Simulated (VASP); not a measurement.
# Si2W3 (P4/mbm) in VASP: single point with PBEsol

Aim: the single point of Si2W3 with PBEsol.

Program: VASP 6.6.1. These are calculated values, not measurements. Logs are shortened: lines on timing, memory, paths and dates and some standing lists are left out, and cuts for length are marked.

## Step 1: The cell of the first run

The structure is tetragonal, space group P4/mbm (No. 127). Conventional cell: a = 6.616 Å, b = 6.616 Å, c = 3.344 Å, α = 90.00°, β = 90.00°, γ = 90.00°. Within 3.4 Å of Si (site symmetry m2m) lie 3 Si at 2.51 to 3.34 Å and 8 W at 2.55 to 2.58 Å. Within 3.4 Å of W (site symmetry 4/m) lie 4 Si at 2.58 Å and 10 W at 3.00 to 3.34 Å. W (site symmetry m2m) has 6 Si at 2.55 to 2.57 Å and 11 W at 2.99 to 3.52 Å within 3.6 Å.

## Step 2: Single point, PBEsol

Contents of INCAR:

```
SYSTEM = Si2W3
PREC = Accurate
ENCUT = 500
EDIFF = 1E-6
ISMEAR = 0
SIGMA = 0.1
LREAL = .False.
LASPH = .True.
NELM = 120
ALGO = Normal
ISIF = 2
LWAVE = .False.
LCHARG = .True.
GGA = PS
LELF = .True.
LVHAR = .True.
NBANDS = 61
GGA_COMPAT = .False.
```

Contents of KPOINTS:

```
Automatic mesh
0
Gamma
  4 4 6
  0 0 0
```

Contents of POSCAR:

```
Si2W3
1.0
    6.6158470000      0.0000000000      0.0000000000
    0.0000000000      6.6158470000      0.0000000000
    0.0000000000      0.0000000000      3.3435050000
Si W
4 6
Direct
    0.1339980000      0.6339980000      0.0000000000
    0.8660020000      0.3660020000      0.0000000000
    0.6339980000      0.8660020000      0.0000000000
    0.3660020000      0.1339980000      0.0000000000
    0.5000000000      0.5000000000      0.0000000000
    0.0000000000      0.0000000000      0.0000000000
    0.6598410000      0.1598410000      0.5000000000
    0.3401590000      0.8401590000      0.5000000000
    0.1598410000      0.3401590000      0.5000000000
    0.8401590000      0.6598410000      0.5000000000
```

Potentials or basis: VASP PAW PBE potentials, release 64 (Si, W_sv).

The run is started by

```sh
> cat potpaw_PBE.64/Si/POTCAR potpaw_PBE.64/W_sv/POTCAR > POTCAR
> mpirun -np 1 vasp_std > vasp.out
```

OUTCAR:

```text
SYSTEM = Si2W3
   PREC = Accurate
   ENCUT = 500
   EDIFF = 1E-6
   ISMEAR = 0
   LREAL = .False.
   LASPH = .True.
   NELM = 120
   ISIF = 2
   GGA = PS

 ion  position               nearest neighbor table
   1  0.134  0.634  0.000-   2 2.51   8 2.55   8 2.55  10 2.57   9 2.57   9 2.57  10 2.57   5 2.58
                             6 2.58
   2  0.866  0.366  0.000-   1 2.51   7 2.55   7 2.55  10 2.57   9 2.57   9 2.57  10 2.57   5 2.58
                             6 2.58
   3  0.634  0.866  0.000-   4 2.51  10 2.55  10 2.55   7 2.57   7 2.57   8 2.57   8 2.57   5 2.58
                             6 2.58
   4  0.366  0.134  0.000-   3 2.51   9 2.55   9 2.55   7 2.57   7 2.57   8 2.57   8 2.57   5 2.58
                             6 2.58
   5  0.500  0.500  0.000-   1 2.58   2 2.58   3 2.58   4 2.58   7 3.00   8 3.00   9 3.00  10 3.00
                             7 3.00   8 3.00   9 3.00  10 3.00
   6  0.000  0.000  0.000-   1 2.58   2 2.58   3 2.58   4 2.58   7 3.00   8 3.00   9 3.00  10 3.00
                             7 3.00   8 3.00   9 3.00  10 3.00
   7  0.660  0.160  0.500-   2 2.55   2 2.55   4 2.57   3 2.57   3 2.57   4 2.57   8 2.99   5 3.00
                             6 3.00   5 3.00   6 3.00
   8  0.340  0.840  0.500-   1 2.55   1 2.55   4 2.57   3 2.57   3 2.57   4 2.57   7 2.99   5 3.00
                             6 3.00   5 3.00   6 3.00
   9  0.160  0.340  0.500-   4 2.55   4 2.55   1 2.57   1 2.57   2 2.57   2 2.57  10 2.99   5 3.00
                             6 3.00   5 3.00   6 3.00
  10  0.840  0.660  0.500-   3 2.55   3 2.55   1 2.57   1 2.57   2 2.57   2 2.57   9 2.99   5 3.00
                             6 3.00   5 3.00   6 3.00

  LATTYP: Found a simple tetragonal cell.
 ALAT       =     6.6158470000
 C/A-ratio  =     0.5053782229

  Lattice vectors:

 A1 = (   6.6158470000,   0.0000000000,   0.0000000000)
 A2 = (   0.0000000000,   6.6158470000,   0.0000000000)
 A3 = (   0.0000000000,   0.0000000000,   3.3435050000)

Analysis of symmetry for initial positions (statically):
=====================================================================
 Subroutine PRICEL returns:
 Original cell was already a primitive cell.

 Routine SETGRP: Setting up the symmetry group for a
 simple tetragonal supercell.

 Subroutine GETGRP returns: Found 16 space group operations
 (whereof  8 operations were pure point group operations)
 out of a pool of 16 trial point group operations.

The static configuration has the point symmetry C_4h.
 The point group associated with its full space group is D_4h.

Analysis of symmetry for dynamics (positions and initial velocities):
=====================================================================
 Subroutine PRICEL returns:
 Original cell was already a primitive cell.

 Routine SETGRP: Setting up the symmetry group for a
 simple tetragonal supercell.

 Subroutine GETGRP returns: Found 16 space group operations
 (whereof  8 operations were pure point group operations)
 out of a pool of 16 trial point group operations.

The dynamic configuration has the point symmetry C_4h.
 The point group associated with its full space group is D_4h.

 Subroutine INISYM returns: Found 16 space group operations
 (whereof  8 operations are pure point group operations),
 and found     1 'primitive' translations

----------------------------------------------------------------------------------------

                                     Primitive cell

  volume of cell :     146.3433

  direct lattice vectors                    reciprocal lattice vectors
     6.615847000  0.000000000  0.000000000     0.151152226  0.000000000  0.000000000
     0.000000000  6.615847000  0.000000000     0.000000000  0.151152226  0.000000000
     0.000000000  0.000000000  3.343505000     0.000000000  0.000000000  0.299087335

  length of vectors
     6.615847000  6.615847000  3.343505000     0.151152226  0.151152226  0.299087335

  position of ions in fractional coordinates (direct lattice)
     0.133998000  0.633998000  0.000000000
     0.866002000  0.366002000  0.000000000
     0.633998000  0.866002000  0.000000000
     0.366002000  0.133998000  0.000000000
     0.500000000  0.500000000  0.000000000
     0.000000000  0.000000000  0.000000000
     0.659841000  0.159841000  0.500000000
     0.340159000  0.840159000  0.500000000
     0.159841000  0.340159000  0.500000000
     0.840159000  0.659841000  0.500000000

  ion indices of the primitive-cell ions
   primitive index   ion index
                 1           1
                 2           2
                 3           3
                 4           4
                 5           5
                 6           6
                 7           7
                 8           8
                 9           9
                10          10

----------------------------------------------------------------------------------------

 KPOINTS: Automatic mesh

Automatic generation of k-mesh.
 Grid dimensions read from file:
 generate k-points for:    4    4    6

 Generating k-lattice:

  Cartesian coordinates                     Fractional coordinates (reciprocal lattice)
     0.037788056  0.000000000  0.000000000     0.250000000  0.000000000  0.000000000
     0.000000000  0.037788056  0.000000000     0.000000000  0.250000000  0.000000000
     0.000000000  0.000000000  0.049847889     0.000000000  0.000000000  0.166666667

  Length of vectors
     0.037788056  0.037788056  0.049847889

  Shift w.r.t. Gamma in fractional coordinates (k-lattice)
     0.000000000  0.000000000  0.000000000

 Subroutine IBZKPT returns following result:
 ===========================================

 Found     24 irreducible k-points:

 Following reciprocal coordinates:
            Coordinates               Weight
  0.000000  0.000000  0.000000      1.000000
  0.250000  0.000000  0.000000      4.000000
  0.500000  0.000000  0.000000      2.000000
  0.250000  0.250000  0.000000      4.000000
  0.500000  0.250000  0.000000      4.000000
  0.500000  0.500000  0.000000      1.000000
[... 16 lines left out ...]
  0.500000  0.250000  0.500000      4.000000
  0.500000  0.500000  0.500000      1.000000
   k-points           NKPTS =     24   k-points in BZ     NKDIM =     24   number of bands    NBANDS=     61
   number of dos      NEDOS =    301   number of ions     NIONS =     10
   total plane-waves  NPLWV =  55296
   dimension x,y,z NGX =    48 NGY =   48 NGZ =   24
   dimension x,y,z NGXF=    96 NGYF=   96 NGZF=   48
   ions per type =               4   6
   NGX,Y,Z   is equivalent  to a cutoff of  12.06, 12.06, 11.93 a.u.
   NGXF,Y,Z  is equivalent  to a cutoff of  24.12, 24.12, 23.87 a.u.
 SYSTEM =  Si2W3
   PREC   = accura    normal or accurate (medium, high low for compatibility)
   ISTART =      0    job   : 0-new  1-cont  2-samecut
   ICHARG =      2    charge: 1-file 2-atom 10-const
   ISPIN  =      1    spin polarized calculation?
   LNONCOLLINEAR =      F non collinear calculations
   LSORBIT =      F    spin-orbit coupling
   LASPH  =      T    aspherical Exc in radial PAW
   ENCUT  =  500.0 eV  36.75 Ry    6.06 a.u.  12.06 12.06  6.10*2*pi/ulx,y,z
   NELM   =    120;   NELMIN=  2; NELMDL= -5     # of ELM steps
   EDIFF  = 0.1E-05   stopping-criterion for ELM
   LREAL  =      F    real-space projection
   EDIFFG = 0.1E-04   stopping-criterion for IOM
   NSW    =      0    number of steps for IOM
   IBRION =     -1    ionic relax: 0-MD 1-quasi-New 2-CG
   NFREE  =      0    steps in history (QN), initial steepest desc. (CG)
   ISIF   =      2    stress and relaxation
   ISYM   =      2    0-nonsym 1-usesym 2-fastsym
   POTIM  = 0.5000    time-step for ionic-motion
   TEBEG  =    0.0;   TEEND  =   0.0 temperature during run
   PSTRESS=    0.0 pullay stress
   NELECT =     100.0000    total number of electrons
   NUPDOWN=      -1.0000    fix difference up-down
   EMIN   =  10.00;   EMAX   =-10.00  energy-range for DOS
   EFERMI =   0.00;   METHOD = LEGACY
   ISMEAR =     0;   SIGMA  =   0.10  broadening in eV -4-tet -1-fermi 0-gaus
   EFERMI_NEDOS =   21; number of points for ismear=-14 and -15
   IALGO  =     38    algorithm
   IMIX   =      4    mixing-type and parameters
     AMIX     =   0.40;   BMIX     =  1.00
     AMIX_MAG =   1.60;   BMIX_MAG =  1.00
  volume/ion in A,a.u.               =      14.63        98.76
  Fermi-wavevector in a.u.,A,eV,Ry     =   1.441951  2.724892 28.289547  2.079223
  Thomas-Fermi vector in A             =   2.560526
   LORBIT       =      0    0 simple, 1 ext, 2 COOP (PROOUT), +10 PAW based schemes
   GGA     = PS    functional components
   LHFCALC =     F    Hartree Fock is set to
   AEXX    =    0.0000 exact exchange contribution
   IVDW    =     0    specifies the selected vdW correction
   LEPSILON=     F    determine dielectric tensor
   LRPA    =     F    only Hartree local field effects (RPA)
 non-spin polarized calculation
 Gauss-broadening in eV      SIGMA  =   0.10
  energy-cutoff  :      500.00
  volume of cell :      146.34
 maximum number of plane-waves:      3760
   NGX = 25   NGY = 25   NGZ = 13

 number of electron     100.0000000 magnetization

 number of electron      99.9999997 magnetization

 Free energy of the ion-electron system (eV)
  ---------------------------------------------------
  ext. energy  EPLUGINS =         0.00000000
  ---------------------------------------------------
  free energy    TOTEN  =      -106.09375959 eV

  energy without entropy =     -106.04534898  energy(sigma->0) =     -106.06955429

 E-fermi :  11.4793     XC(G=0): -13.0175

 val. band max:       11.4789776090   @ k =   0.5000   0.0000   0.1667
 cond. band min:      11.4909259675   @ k =   0.2500   0.2500   0.1667
 fundamental gap:      0.0119483585
 Fermi energy:        11.4793311744

 k-point     1 :       0.0000    0.0000    0.0000
  band No.  band energies     occupation
      1     -62.8460      2.00000
      2     -62.8401      2.00000
      3     -62.8320      2.00000
      4     -62.8320      2.00000
      5     -62.5056      2.00000
      6     -62.5036      2.00000
[... 1525 lines left out ...]
     60      13.5464      0.00000
     61      14.7669      0.00000

------------------------ aborting loop because EDIFF is reached ----------------------------------------

  FORCE on cell =-STRESS in cart. coord.  units (eV):
  Direction    XX          YY          ZZ          XY          YZ          ZX
  --------------------------------------------------------------------------------------
  -------------------------------------------------------------------------------------
  Total       -6.3582169     -6.3582169     -7.1129144      0.0000000      0.0000000      0.0000000
  in kB      -69.6102252    -69.6102252    -77.8727087      0.0000000      0.0000000      0.0000000
  external PRESSURE =     -72.3643863 kB  Pullay stress =       0.0000000 kB

 VOLUME and BASIS-vectors are now :
 -----------------------------------------------------------------------------
  energy-cutoff  :      500.00
  volume of cell :      146.34
      direct lattice vectors                 reciprocal lattice vectors
     6.615847000  0.000000000  0.000000000     0.151152226  0.000000000  0.000000000
     0.000000000  6.615847000  0.000000000     0.000000000  0.151152226  0.000000000
     0.000000000  0.000000000  3.343505000     0.000000000  0.000000000  0.299087335

 POSITION                                       TOTAL-FORCE (eV/Angst)
 -----------------------------------------------------------------------------------
      0.88651      4.19443      0.00000         0.032451      0.032451     -0.000000
      5.72934      2.42141      0.00000        -0.032451     -0.032451     -0.000000
      4.19443      5.72934      0.00000         0.032451     -0.032451     -0.000000
      2.42141      0.88651      0.00000        -0.032451      0.032451      0.000000
      3.30792      3.30792      0.00000         0.000000      0.000000     -0.000000
      0.00000      0.00000      0.00000         0.000000      0.000000     -0.000000
      4.36541      1.05748      1.67175        -0.024543     -0.024543     -0.000000
      2.25044      5.55836      1.67175         0.024543      0.024543     -0.000000
      1.05748      2.25044      1.67175        -0.024543      0.024543     -0.000000
      5.55836      4.36541      1.67175         0.024543     -0.024543      0.000000
 -----------------------------------------------------------------------------------
    total drift:                               -0.000000     -0.000000     -0.000000

  FREE ENERGIE OF THE ION-ELECTRON SYSTEM (eV)
  ---------------------------------------------------
  free  energy   TOTEN  =      -106.0937595932 eV

  energy  without entropy=     -106.0453489791  energy(sigma->0) =     -106.06955429
```

Wall time 2.5 min (1 thread of Intel Xeon 8481C, shared host); peak memory 0.31 GiB.

Results:

```yaml
Free_energy: -106.0938 eV
Pressure: -7.2 GPa
Largest_force: 0.046 eV/Å
Band_gap_on_the_k_mesh: zero (bands 50 and 51 overlap by 1.63 eV)
```

Forces on the atoms (eV/Å):
```
Si   0.032  0.032  0.000
Si  -0.032 -0.032  0.000
Si   0.032 -0.032  0.000
Si  -0.032  0.032  0.000
W    0.000  0.000  0.000
W    0.000  0.000  0.000
W   -0.025 -0.025  0.000
W    0.025  0.025  0.000
W   -0.025  0.025  0.000
W    0.025 -0.025  0.000
```

Caveat: the cell stands under tension; the PAW data sets were made with another functional, which shifts forces and pressure a little; spin-orbit coupling is left out, which moves the levels of the heavy elements.
